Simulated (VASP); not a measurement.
Cu:

```
Cu
1.0
     2.48074    0.00000    0.00000
    -1.24037    2.14838    0.00000
     0.00000    0.00000    2.33189
Cu
1
Direct
  0.00000 0.00000 0.00000
```

This isn't the form of Cu at room conditions, which is fcc.

```yaml
Program: VASP 6.6.1
Task: relaxation of cell and atoms
Functional: PBE
Potentials_or_basis: VASP PAW PBE potentials, release 64 (Cu)
Cutoff: 600 eV
k_mesh: 17 × 17 × 16
Occupations: fermi-dirac, width 0.05 eV
Spin: no spin polarisation
```

At the start: pressure 6.5 GPa; volume 12.43 Å³/atom.

How do energy, volume and symmetry change on relaxing?

Over 8 steps the energy falls by 21.3 meV/atom and the volume is 13.07 Å³/atom (+5.1 %); space group P6/mmm (No. 191, to 0.1 Å) before and after.

The path:
```tsv
step	energy change (eV)	largest force (eV/Å)	pressure (GPa)	volume (Å³)
1	0.0000	0.0000	6.45	12.43
2	-0.0190	0.0000	-2.19	13.34
3	-0.0212	0.0000	-0.31	13.10
4	-0.0212	0.0000	-0.42	13.11
5	-0.0213	0.0000	0.05	13.06
6	-0.0213	0.0000	-0.03	13.07
7	-0.0213	0.0000	-0.04	13.07
8	-0.0213	0.0000	0.00	13.07
```

Final structure:
```
Cu
1.0
     2.49386    0.00000    0.00000
    -1.24693    2.15974    0.00000
     0.00000    0.00000    2.42586
Cu
1
Cartesian
  0.0000 0.0000 0.0000
```

The PBE cell relaxation behind this took 2.2 min on one MPI rank of Intel Xeon 8481C. The command was `mpirun -np 1 vasp_std > vasp.out`. The host was shared with other jobs.
